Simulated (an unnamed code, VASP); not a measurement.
PbF2 in VASP and in the unnamed code

```
Pb F
1.0
     0.00000    2.96985    2.96985
     2.96985    0.00000    2.96985
     2.96985    2.96985    0.00000
Pb F
1 2
Direct
  0.00000 0.00000 0.00000
  0.29209 0.29209 0.20791
  0.79209 0.79209 0.70791
```

Change from the starting cell: all F atoms moved -0.250 Å, as atom 2 towards its neighbour atom 3 (F) at 2.970 Å.

Alike in both runs: task single point; functional LDA; k mesh 8 × 8 × 8; occupations gaussian, width 0.05 eV; no spin polarisation.

|  | VASP | unnamed code |
| --- | --- | --- |
| version | VASP 6.6.1 | unnamed code |
| potentials or method | VASP PAW LDA potentials, release 64 (Pb_d, F) | scalar-relativistic, plane waves, PAW |
| plane-wave cutoff (eV) | 520 | 420 |
| valence electrons in the cell | 28 | 28 |

```csv
,VASP,unnamed code,unnamed code less VASP
gap on the k mesh at the Fermi level (eV),4.16,4.20,+0.042
least direct gap on the mesh (eV),4.43,4.47,+0.042
pressure (GPa),-3.6,-3.6,-0.01
"traceless stress, the component that is largest in VASP (GPa)",0.37,0.40,+0.026
rms of the force components (eV/Å),0.132,0.124,-0.0075
```

LDA's correlation is that of Perdew and Zunger in VASP and of Perdew and Wang (1992) in the unnamed code. Atom by atom the forces differ by 0.007 eV/Å (rms over components).

Neither program's run includes spin-orbit coupling.
